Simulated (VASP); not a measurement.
# Ta (Im-3m) in VASP: notebook

Ta is run at these levels: PBEsol+D4; tasks: single point.

Everything below comes from runs of VASP 6.6.1. Logs are shortened: lines on timing, memory, paths and dates and some standing lists are left out, and cuts for length are marked.

## 1. The cell of the first run

Symmetry: Im-3m, No. 229, cubic system. Conventional cell: a = 3.280 Å, b = 3.280 Å, c = 3.280 Å, α = 90.00°, β = 90.00°, γ = 90.00°. Ta (site symmetry m-3m) has 14 Ta at 2.84 to 3.28 Å within 3.7 Å.

## 2. Single point, PBEsol+D4

File INCAR:

```
SYSTEM = Ta
PREC = Accurate ; ENCUT = 500
EDIFF = 1E-6 ; ISMEAR = 0
SIGMA = 0.1 ; LREAL = .False.
LASPH = .True. ; NELM = 120
ALGO = Normal ; ISIF = 2
LWAVE = .False. ; LCHARG = .False.
GGA = PS ; IVDW = 13
NBANDS = 12 ; GGA_COMPAT = .False.
```

File KPOINTS:

```
Automatic mesh
0
Gamma
  8 8 8
  0 0 0
```

File POSCAR:

```
Ta
1.0
   -1.6400000000      1.6400000000      1.6400000000
    1.6400000000     -1.6400000000      1.6400000000
    1.6400000000      1.6400000000     -1.6400000000
Ta
1
Direct
    0.0000000000      0.0000000000      0.0000000000
```

Potentials or basis: VASP PAW PBE potentials, release 64 (Ta_pv).

The run is started by

```sh
cat potpaw_PBE.64/Ta_pv/POTCAR > POTCAR
mpirun -np 1 vasp_std > vasp.out
```

OUTCAR:

```text
SYSTEM = Ta
   PREC = Accurate
   ENCUT = 500
   EDIFF = 1E-6
   ISMEAR = 0
   LREAL = .False.
   LASPH = .True.
   NELM = 120
   ISIF = 2
   GGA = PS
   IVDW = 13

 ion  position               nearest neighbor table
   1  0.000  0.000  0.000-

  LATTYP: Found a body centered cubic cell.
 ALAT       =     3.2800000000

  Lattice vectors:

 A1 = (  -1.6400000000,   1.6400000000,   1.6400000000)
 A2 = (   1.6400000000,  -1.6400000000,   1.6400000000)
 A3 = (   1.6400000000,   1.6400000000,  -1.6400000000)

Analysis of symmetry for initial positions (statically):
=====================================================================
 Subroutine PRICEL returns:
 Original cell was already a primitive cell.

 Routine SETGRP: Setting up the symmetry group for a
 body centered cubic supercell.

 Subroutine GETGRP returns: Found 48 space group operations
 (whereof 48 operations were pure point group operations)
 out of a pool of 48 trial point group operations.

The static configuration has the point symmetry O_h .

Analysis of symmetry for dynamics (positions and initial velocities):
=====================================================================
 Subroutine PRICEL returns:
 Original cell was already a primitive cell.

 Routine SETGRP: Setting up the symmetry group for a
 body centered cubic supercell.

 Subroutine GETGRP returns: Found 48 space group operations
 (whereof 48 operations were pure point group operations)
 out of a pool of 48 trial point group operations.

The dynamic configuration has the point symmetry O_h .

 Subroutine INISYM returns: Found 48 space group operations
 (whereof 48 operations are pure point group operations),
 and found     1 'primitive' translations

----------------------------------------------------------------------------------------

                                     Primitive cell

  volume of cell :      17.6438

  direct lattice vectors                    reciprocal lattice vectors
    -1.640000000  1.640000000  1.640000000     0.000000000  0.304878049  0.304878049
     1.640000000 -1.640000000  1.640000000     0.304878049  0.000000000  0.304878049
     1.640000000  1.640000000 -1.640000000     0.304878049  0.304878049  0.000000000

  length of vectors
     2.840563324  2.840563324  2.840563324     0.431162671  0.431162671  0.431162671

  position of ions in fractional coordinates (direct lattice)
     0.000000000  0.000000000  0.000000000

  ion indices of the primitive-cell ions
   primitive index   ion index
                 1           1

[... 84 lines left out ...]
   EMIN   =  10.00;   EMAX   =-10.00  energy-range for DOS
   EFERMI =   0.00;   METHOD = LEGACY
   ISMEAR =     0;   SIGMA  =   0.10  broadening in eV -4-tet -1-fermi 0-gaus
   EFERMI_NEDOS =   21; number of points for ismear=-14 and -15
   IALGO  =     38    algorithm
   IMIX   =      4    mixing-type and parameters
     AMIX     =   0.40;   BMIX     =  1.00
     AMIX_MAG =   1.60;   BMIX_MAG =  1.00
  volume/ion in A,a.u.               =      17.64       119.07
  Fermi-wavevector in a.u.,A,eV,Ry     =   1.398541  2.642859 26.611867  1.955917
  Thomas-Fermi vector in A             =   2.521689
   LORBIT       =      0    0 simple, 1 ext, 2 COOP (PROOUT), +10 PAW based schemes
   GGA     = PS    functional components
   LHFCALC =     F    Hartree Fock is set to
   AEXX    =    0.0000 exact exchange contribution
   IVDW    =    13    specifies the selected vdW correction
   LEPSILON=     F    determine dielectric tensor
   LRPA    =     F    only Hartree local field effects (RPA)
 non-spin polarized calculation
 Gauss-broadening in eV      SIGMA  =   0.10
  energy-cutoff  :      500.00
  volume of cell :       17.64
 maximum number of plane-waves:       466
 NGX is ok and might be reduce to    24

 number of electron      11.0000002 magnetization

 Free energy of the ion-electron system (eV)
  ---------------------------------------------------
  ext. energy  EPLUGINS =         0.00000000
  ---------------------------------------------------
  free energy    TOTEN  =       -12.58304960 eV

  energy without entropy =      -12.57970687  energy(sigma->0) =      -12.58137823

 E-fermi :   5.4791     XC(G=0): -12.8307

 val. band max:        5.3882225895   @ k =   0.2500   0.0000   0.0000
 cond. band min:       5.5214141726   @ k =  -0.2500   0.2500   0.1250
 fundamental gap:      0.1331915831
 Fermi energy:         5.4791123577

 k-point     1 :       0.0000    0.0000    0.0000
  band No.  band energies     occupation
      1     -27.4332      2.00000
      2     -27.4332      2.00000
      3     -27.4332      2.00000
      4      -2.5219      2.00000
      5       6.2192      0.00000
      6       6.2192      0.00000
      7       6.2192      0.00000
      8       9.5611      0.00000
      9       9.5611      0.00000
     10      20.6232      0.00000
     11      20.6232      0.00000
     12      20.6232      0.00000
[... 331 lines left out ...]
 k-point    24 :      -0.3750    0.3750    0.2500
  band No.  band energies     occupation
      1     -28.3779      2.00000
      2     -28.0191      2.00000
      3     -27.9045      2.00000
      4       2.6176      2.00000
      5       3.4354      2.00000
      6       6.7780      0.00000
      7       7.4812      0.00000
      8      11.0552      0.00000
      9      11.1620      0.00000
     10      19.7723      0.00000
     11      20.2957      0.00000
     12      22.1580      0.00000

 [... further k-points ...]

------------------------ aborting loop because EDIFF is reached ----------------------------------------

  DFT-D4 for vdW energy calculation

  Edisp (eV):   -0.18960

  FORCE on cell =-STRESS in cart. coord.  units (eV):
  Direction    XX          YY          ZZ          XY          YZ          ZX
  --------------------------------------------------------------------------------------
  -------------------------------------------------------------------------------------
  Total      -0.34033    -0.34033    -0.34033    -0.00000    -0.00000     0.00000
  in kB     -30.90403   -30.90403   -30.90403    -0.00000    -0.00000     0.00000
  external pressure =      -30.90 kB  Pullay stress =        0.00 kB

 VOLUME and BASIS-vectors are now :
 -----------------------------------------------------------------------------
  energy-cutoff  :      500.00
  volume of cell :       17.64
      direct lattice vectors                 reciprocal lattice vectors
    -1.640000000  1.640000000  1.640000000     0.000000000  0.304878049  0.304878049
     1.640000000 -1.640000000  1.640000000     0.304878049  0.000000000  0.304878049
     1.640000000  1.640000000 -1.640000000     0.304878049  0.304878049  0.000000000

 POSITION                                       TOTAL-FORCE (eV/Angst)
 -----------------------------------------------------------------------------------
      0.00000      0.00000      0.00000         0.000000      0.000000      0.000000
 -----------------------------------------------------------------------------------
    total drift:                                0.000000      0.000000     -0.000000

  FREE ENERGIE OF THE ION-ELECTRON SYSTEM (eV)
  ---------------------------------------------------
  free  energy   TOTEN  =       -12.7726516636 eV

  energy  without entropy=      -12.7693089306  energy(sigma->0) =      -12.77098030
```

OSZICAR:

```text
N       E                     dE             d eps       ncg     rms          rms(c)
DAV:   1     0.573602016563E+02    0.57360E+02   -0.59503E+03   696   0.861E+02
DAV:   2    -0.121601193662E+02   -0.69520E+02   -0.67747E+02   776   0.237E+02
DAV:   3    -0.130571741595E+02   -0.89705E+00   -0.89167E+00   824   0.260E+01
DAV:   4    -0.130593906109E+02   -0.22165E-02   -0.22162E-02   764   0.143E+00
DAV:   5    -0.130593988009E+02   -0.81900E-05   -0.81899E-05   836   0.773E-02    0.144E+01
DAV:   6    -0.126959346290E+02    0.36346E+00   -0.29207E-01   800   0.565E+00    0.706E+00
DAV:   7    -0.125848807157E+02    0.11105E+00   -0.26377E-01   796   0.496E+00    0.361E-01
DAV:   8    -0.125831026335E+02    0.17781E-02   -0.51671E-03   752   0.707E-01    0.112E-01
DAV:   9    -0.125830529428E+02    0.49691E-04   -0.13086E-04   808   0.121E-01    0.240E-02
DAV:  10    -0.125830497496E+02    0.31931E-05   -0.56731E-06   772   0.254E-02    0.524E-03
DAV:  11    -0.125830496002E+02    0.14941E-06   -0.21271E-07   412   0.512E-03
   1 F= -.12772652E+02 E0= -.12770980E+02  d E =-.334273E-02
```

stdout:

```text
POSCAR found type information on POSCAR Ta
 POSCAR found :  1 types and       1 ions
 scaLAPACK will be used
 -----------------------------------------------------------------------------
|                                                                             |
|                                                                             |
|     You enforced a specific xc type in the INCAR file but a different       |
|     I HOPE YOU KNOW WHAT YOU ARE DOING!                                     |
|                                                                             |
 -----------------------------------------------------------------------------

 LDA part: xc-table for (Slater+PW92), standard interpolation
 POSCAR, INCAR and KPOINTS ok, starting setup
 FFT: planning ... GRIDC
 FFT: planning ... GRID_SOFT
 FFT: planning ... GRID
 WAVECAR not read
 entering main loop
```

Run time: 8.1 s. Hardware: 1 thread of Intel Xeon 8481C, shared host; peak memory 0.14 GiB.

What came out:

```
Free energy                : -12.7727 eV
Pressure                   : -3.1 GPa
Band gap on the k mesh     : zero (an odd number of electrons rules out a gap without spin polarisation)
Dispersion energy per atom : -0.190 eV
```

Caveat: the cell stands under tension; the PAW data sets were made with another functional, which shifts forces and pressure a little; spin-orbit coupling is left out, which moves the levels of the heavy elements.

(Continued in part 2 of 2.)

The gap in the log of VASP goes by the Fermi energy; the results here count the filled bands.